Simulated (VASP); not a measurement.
# TlH in VASP: single point with PBE

Aim: the single point of TlH with PBE.

Everything below comes from runs of VASP 6.6.1. Logs are shortened: lines on timing, memory, paths and dates and some standing lists are left out, and cuts for length are marked.

### 1 The cell of the first run

The cell holds a molecule in a box, 2 atoms: a = 9.000 Å, b = 9.000 Å, c = 10.940 Å, α = 90.00°, β = 90.00°, γ = 90.00°.

### 2 Single point, PBE, non-collinear spin, zero start, spin-orbit coupling

File INCAR:

```
PREC = Accurate ; ENCUT = 1000
EDIFF = 1E-6 ; ISMEAR = 0
SIGMA = 0.01 ; LREAL = F
LASPH = T ; NELM = 200
ALGO = Normal ; ISIF = 2
LWAVE = F ; LCHARG = F
LNONCOLLINEAR = T ; MAGMOM = 0 0 0 0 0 0
LORBIT = 11 ; LSORBIT = T
GGA_COMPAT = F ; LORBMOM = T
GGA = PE ; NBANDS = 26
NELMDL = -8
```

File KPOINTS:

```
Automatic mesh
0
Gamma
  1 1 1
```

File POSCAR:

```
TlH
1.0
    9.0000000000      0.0000000000      0.0000000000
    0.0000000000      9.0000000000      0.0000000000
    0.0000000000      0.0000000000     10.9400000000
Tl H
1 1
Direct
    0.5000000000      0.5000000000      0.4113345500
    0.5000000000      0.5000000000      0.5889259600
```

Potentials or basis: VASP PAW PBE potentials, release 64 (Tl_d, H_h).

Launch:

```console
> cat potpaw_PBE.64/Tl_d/POTCAR potpaw_PBE.64/H_h/POTCAR > POTCAR
> mpirun -np 1 vasp_ncl > vasp.out
```

OUTCAR:

```text
PREC = Accurate
   ENCUT = 1000
   EDIFF = 1E-6
   ISMEAR = 0
   LREAL = F
   LASPH = T
   NELM = 200
   ISIF = 2
   LNONCOLLINEAR = T
   LORBIT = 11
   LSORBIT = T
   GGA = PE
   NELMDL = -8

 ion  position               nearest neighbor table
   1  0.500  0.500  0.411-   2 1.94
   2  0.500  0.500  0.589-   1 1.94

  LATTYP: Found a simple tetragonal cell.
 ALAT       =     9.0000000000
 C/A-ratio  =     1.2155555556

  Lattice vectors:

 A1 = (   9.0000000000,   0.0000000000,   0.0000000000)
 A2 = (   0.0000000000,   9.0000000000,   0.0000000000)
 A3 = (   0.0000000000,   0.0000000000,  10.9400000000)

Analysis of symmetry for initial positions (statically):
=====================================================================
 Subroutine PRICEL returns:
 Original cell was already a primitive cell.

 Routine SETGRP: Setting up the symmetry group for a
 simple tetragonal supercell.

 Subroutine GETGRP returns: Found  8 space group operations
 (whereof  8 operations were pure point group operations)
 out of a pool of 16 trial point group operations.

The static configuration has the point symmetry C_4v.

Analysis of symmetry for dynamics (positions and initial velocities):
=====================================================================
 Subroutine PRICEL returns:
 Original cell was already a primitive cell.

 Routine SETGRP: Setting up the symmetry group for a
 simple tetragonal supercell.

 Subroutine GETGRP returns: Found  8 space group operations
 (whereof  8 operations were pure point group operations)
 out of a pool of 16 trial point group operations.

The dynamic configuration has the point symmetry C_4v.

Analysis of structural, dynamic, and magnetic symmetry:
=====================================================================
 Subroutine PRICEL returns:
 Original cell was already a primitive cell.

 Routine SETGRP: Setting up the symmetry group for a
 simple tetragonal supercell.

 Subroutine GETGRP returns: Found  8 space group operations
 (whereof  8 operations were pure point group operations)
 out of a pool of 16 trial point group operations.

The overall configuration has the point symmetry C_4v.

 Subroutine INISYM returns: Found  8 space group operations
 (whereof  8 operations are pure point group operations),
 and found     1 'primitive' translations

----------------------------------------------------------------------------------------

                                     Primitive cell

  volume of cell :     886.1400

  direct lattice vectors                    reciprocal lattice vectors
     9.000000000  0.000000000  0.000000000     0.111111111  0.000000000  0.000000000
     0.000000000  9.000000000  0.000000000     0.000000000  0.111111111  0.000000000
     0.000000000  0.000000000 10.940000000     0.000000000  0.000000000  0.091407678

  length of vectors
     9.000000000  9.000000000 10.940000000     0.111111111  0.111111111  0.091407678

  position of ions in fractional coordinates (direct lattice)
     0.500000000  0.500000000  0.411334550
     0.500000000  0.500000000  0.588925960

  ion indices of the primitive-cell ions
   primitive index   ion index
                 1           1
                 2           2

----------------------------------------------------------------------------------------

 KPOINTS: Automatic mesh

Automatic generation of k-mesh.
 Grid dimensions read from file:
 generate k-points for:    1    1    1

 Generating k-lattice:

  Cartesian coordinates                     Fractional coordinates (reciprocal lattice)
     0.111111111  0.000000000  0.000000000     1.000000000  0.000000000  0.000000000
     0.000000000  0.111111111  0.000000000     0.000000000  1.000000000  0.000000000
     0.000000000  0.000000000  0.091407678     0.000000000  0.000000000  1.000000000

  Length of vectors
     0.111111111  0.111111111  0.091407678
[... 73 lines left out ...]

 number of electron      14.0000000 magnetization      -0.0000000      0.0000000      0.0000000

 Free energy of the ion-electron system (eV)
  ---------------------------------------------------
  ext. energy  EPLUGINS =         0.00000000
  ---------------------------------------------------
  free energy    TOTEN  =        -4.17854258 eV

  energy without entropy =       -4.17854258  energy(sigma->0) =       -4.17854258

 E-fermi :  -4.4261     XC(G=0):  -1.1756

 val. band max:       -4.5181857292   @ k =   0.0000   0.0000   0.0000
 cond. band min:      -2.2625591920   @ k =   0.0000   0.0000   0.0000
 fundamental gap:      2.2556265372
 Fermi energy:        -4.4260944405

 k-point     1 :       0.0000    0.0000    0.0000
  band No.  band energies     occupation
      1     -16.3841      1.00000
      2     -16.3841      1.00000
      3     -16.1437      1.00000
      4     -16.1437      1.00000
      5     -14.2596      1.00000
      6     -14.2596      1.00000
[... 18 lines left out ...]
     25       1.1980      0.00000
     26       1.1980      0.00000

------------------------ aborting loop because EDIFF is reached ----------------------------------------

  FORCE on cell =-STRESS in cart. coord.  units (eV):
  Direction    XX          YY          ZZ          XY          YZ          ZX
  --------------------------------------------------------------------------------------
  -------------------------------------------------------------------------------------
  Total       -0.0074983     -0.0074983     -0.3596765      0.0000000     -0.0000000      0.0000000
  in kB       -0.0135573     -0.0135573     -0.6503099      0.0000000     -0.0000000      0.0000000
  external PRESSURE =      -0.2258081 kB  Pullay stress =       0.0000000 kB

 VOLUME and BASIS-vectors are now :
 -----------------------------------------------------------------------------
  energy-cutoff  :     1000.00
  volume of cell :      886.14
      direct lattice vectors                 reciprocal lattice vectors
     9.000000000  0.000000000  0.000000000     0.111111111  0.000000000  0.000000000
     0.000000000  9.000000000  0.000000000     0.000000000  0.111111111  0.000000000
     0.000000000  0.000000000 10.940000000     0.000000000  0.000000000  0.091407678

 POSITION                                       TOTAL-FORCE (eV/Angst)
 -----------------------------------------------------------------------------------
      4.50000      4.50000      4.50000         0.000000     -0.000000      0.191077
      4.50000      4.50000      6.44285         0.000000      0.000000     -0.191077
 -----------------------------------------------------------------------------------
    total drift:                                0.000000      0.000000      0.000114

  FREE ENERGIE OF THE ION-ELECTRON SYSTEM (eV)
  ---------------------------------------------------
  free  energy   TOTEN  =        -4.1785425799 eV

  energy  without entropy=       -4.1785425799  energy(sigma->0) =       -4.17854258

 orbital moment (x)

 # of ion     p       d       tot
 ----------------------------------------
  1        -0.000  -0.000  -0.000
  2        -0.000   0.000  -0.000
 ----------------------------------------
           -0.000  -0.000  -0.000

 orbital moment (y)

 # of ion     p       d       tot
 ----------------------------------------
  1         0.000   0.000   0.000
  2         0.000   0.000   0.000
 ----------------------------------------
            0.000   0.000   0.000

 orbital moment (z)

 # of ion     p       d       tot
 ----------------------------------------
  1         0.000   0.000   0.000
  2         0.000   0.000   0.000
 ----------------------------------------
            0.000   0.000   0.000

 Spin-Orbit-Coupling matrix elements

 Ion:    1  E_soc:     -0.6482884
 l=   1
     0.0000000    -0.0786208    -0.0186465
    -0.0786208     0.0000000    -0.0786208
    -0.0186465    -0.0786208     0.0000000
 l=   2
     0.0000000    -0.0097976     0.0000000    -0.0097976    -0.0390270
    -0.0097976     0.0000000    -0.0301164    -0.0098053    -0.0097979
     0.0000000    -0.0301164     0.0000000    -0.0301164     0.0000000
    -0.0097976    -0.0098053    -0.0301164     0.0000000    -0.0097979
    -0.0390270    -0.0097979     0.0000000    -0.0097979     0.0000000
 l=   3
     0.0000000     0.0000000     0.0000000     0.0000000     0.0000000     0.0000000     0.0000000
     0.0000000     0.0000000     0.0000000     0.0000000     0.0000000     0.0000000     0.0000000
     0.0000000     0.0000000     0.0000000     0.0000000     0.0000000     0.0000000     0.0000000
     0.0000000     0.0000000     0.0000000     0.0000000     0.0000000     0.0000000     0.0000000
     0.0000000     0.0000000     0.0000000     0.0000000     0.0000000     0.0000000     0.0000000
     0.0000000     0.0000000     0.0000000     0.0000000     0.0000000     0.0000000     0.0000000
     0.0000000     0.0000000     0.0000000     0.0000000     0.0000000     0.0000000     0.0000000

 Ion:    2  E_soc:      0.0000000
 l=   1
     0.0000000     0.0000000    -0.0000000
     0.0000000     0.0000000     0.0000000
    -0.0000000     0.0000000     0.0000000
 l=   2
     0.0000000     0.0000000     0.0000000     0.0000000     0.0000000
     0.0000000     0.0000000     0.0000000     0.0000000     0.0000000
     0.0000000     0.0000000     0.0000000     0.0000000     0.0000000
     0.0000000     0.0000000     0.0000000     0.0000000     0.0000000
     0.0000000     0.0000000     0.0000000     0.0000000     0.0000000
 l=   3
     0.0000000     0.0000000     0.0000000     0.0000000     0.0000000     0.0000000     0.0000000
     0.0000000     0.0000000     0.0000000     0.0000000     0.0000000     0.0000000     0.0000000
     0.0000000     0.0000000     0.0000000     0.0000000     0.0000000     0.0000000     0.0000000
     0.0000000     0.0000000     0.0000000     0.0000000     0.0000000     0.0000000     0.0000000
     0.0000000     0.0000000     0.0000000     0.0000000     0.0000000     0.0000000     0.0000000
     0.0000000     0.0000000     0.0000000     0.0000000     0.0000000     0.0000000     0.0000000
     0.0000000     0.0000000     0.0000000     0.0000000     0.0000000     0.0000000     0.0000000

 total charge

# of ion       s       p       d       tot
------------------------------------------
    1        1.230   0.309   9.649  11.187
    2        0.280   0.001   0.000   0.281
--------------------------------------------------
tot          1.510   0.310   9.649  11.469

 magnetization (x)

# of ion       s       p       d       tot
------------------------------------------
    1        0.000   0.000  -0.000  -0.000
    2        0.000   0.000   0.000   0.000
--------------------------------------------------
tot          0.000   0.000  -0.000  -0.000

 magnetization (y)

# of ion       s       p       d       tot
------------------------------------------
    1        0.000   0.000   0.000   0.000
    2        0.000  -0.000   0.000  -0.000
--------------------------------------------------
tot          0.000   0.000   0.000   0.000

 magnetization (z)

# of ion       s       p       d       tot
------------------------------------------
    1        0.000   0.000   0.000   0.000
    2        0.000   0.000   0.000   0.000
--------------------------------------------------
tot          0.000   0.000   0.000   0.000
```

Run time: 11 min. Hardware: 1 thread of Intel Xeon 6975P-C (Granite Rapids), shared host; peak memory 5.4 GiB.

What came out:

| Quantity | Value |
| --- | --- |
| Free energy | -4.1785 eV |
| Largest force | 0.191 eV/Å |
| Net moment | 0.00 μB per cell |
| Valence electrons inside the program's atomic spheres | Tl 11.19; H 0.28 |

Forces on the atoms (eV/Å):
```
Tl   0.000  0.000  0.191
H    0.000  0.000 -0.191
```

Moments on the atoms (μB; x, y, z):
```
Tl  0.00 0.00 0.00
H   0.00 0.00 0.00
```
